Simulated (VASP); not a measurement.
Here is a VASP 6.6.1 calculation.

The input POSCAR:

```
Ca2TiCl2O2
1.0
    0.0000000000      3.9886715711      0.0000000000
    3.9886715711      0.0000000000      0.0000000000
    1.9943357856      1.9943357856     -7.2294538206
Ti O Ca Cl
1 2 2 2
Direct
    0.0000000000      0.0000000000      0.0000000000
    0.5000000000      0.0000000000      0.0000000000
    0.0000000000      0.5000000000      0.0000000000
    0.3937332734      0.3937332734      0.2125334533
    0.6062667266      0.6062667266      0.7874665467
    0.1797086846      0.1797086846      0.6405826308
    0.8202913154      0.8202913154      0.3594173692
```

File INCAR.step1:

```
SYSTEM = Ca2TiCl2O2
PREC = Accurate ; ENCUT = 660
ISMEAR = -1 ; SIGMA = 0.0249
LREAL = .FALSE. ; LASPH = .TRUE.
NELM = 120 ; NBANDS = 38
GGA = PE ; ALGO = Normal
EDIFF = 1E-5 ; LWAVE = .TRUE.
LCHARG = .FALSE. ; GGA_COMPAT = .FALSE.
```

The input INCAR.step2:

```
SYSTEM = Ca2TiCl2O2
PREC = Accurate ; ENCUT = 660
EDIFF = 1E-6 ; ISMEAR = -1
SIGMA = 0.0249 ; LREAL = .FALSE.
LASPH = .TRUE. ; NELM = 120
ALGO = Normal ; ISIF = 2
LWAVE = .FALSE. ; LCHARG = .TRUE.
METAGGA = R2SCAN ; LMIXTAU = .TRUE.
LELF = .TRUE. ; LVHAR = .TRUE.
NBANDS = 38 ; ISTART = 1
GGA_COMPAT = .FALSE.
```

File KPOINTS:

```
regular mesh
0
G
  6 6 6
  0 0 0
```

Potentials or basis: VASP PAW PBE potentials, release 64 (Ti_sv, O, Ca_sv, Cl).

The run is started by

```bash
$ cat potpaw_PBE.64/Ti_sv/POTCAR potpaw_PBE.64/O/POTCAR potpaw_PBE.64/Ca_sv/POTCAR potpaw_PBE.64/Cl/POTCAR > POTCAR
$ cp INCAR.step1 INCAR
$ mpirun -np 1 vasp_std > vasp.out
$ cp INCAR.step2 INCAR
$ mpirun -np 1 vasp_std > vasp.out
```

(1) Estimate the largest force.

(2) What does it give for the band gap on the k mesh?

(3) Estimate the pressure.

Answers

(1) 0.071 eV/Å.

(2) zero (bands 29 and 30 overlap by 1.49 eV).

(3) 0.5 GPa.

Caveat: the PAW data sets were made with another functional, which shifts forces and pressure a little; semilocal functionals often make such compounds metallic where correlation or magnetic order opens a gap, which also shifts bond lengths.

The r2SCAN single point behind this (7 atoms in its input) needed 21 min on one MPI rank of Intel Xeon 8259CL. The host was shared, so the time is rough.
